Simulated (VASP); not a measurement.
Here is a VASP 6.6.1 calculation.

File INCAR:

```
SYSTEM = Cu3B
PREC = Accurate
ENCUT = 600
EDIFF = 1E-6
ISMEAR = 0
SIGMA = 0.2
LREAL = .False.
LASPH = .True.
NELM = 120
ALGO = Normal
ISIF = 2
LWAVE = .False.
LCHARG = .False.
GGA = PE
NBANDS = 26
GGA_COMPAT = .False.
```

KPOINTS

```
Automatic mesh
0
Gamma
  6 6 5
  0 0 0
```

File POSCAR:

```
Cu3B
1.0
    2.1182675633     -3.6715710482      0.0000000000
    2.1182675633      3.6715710482      0.0000000000
    0.0000000000      0.0000000000      3.7862009345
Cu B
3 1
Direct
    0.8333484213      0.1666515787      0.5000000000
    0.1666515787      0.8333484213      0.5000000000
    0.5000000000      0.5000000000      0.5000000000
    0.5000000000      0.5000000000      0.0000000000
```

Potentials or basis: VASP PAW PBE potentials, release 64 (Cu, B).

Launch:

```console
$ cat potpaw_PBE.64/Cu/POTCAR potpaw_PBE.64/B/POTCAR > POTCAR
$ mpirun -np 1 vasp_std > vasp.out
```

(1) Estimate the pressure.

(2) Estimate the band gap on the k mesh.

Answers

(1) 0.2 GPa.

(2) zero (bands 18 and 19 overlap by 3.90 eV).

Timing: the PBE single point behind this (4 atoms in its input) needed 74 s of wall time on one MPI rank of Intel Xeon 8481C. The host was shared with other jobs, which can slow a run.
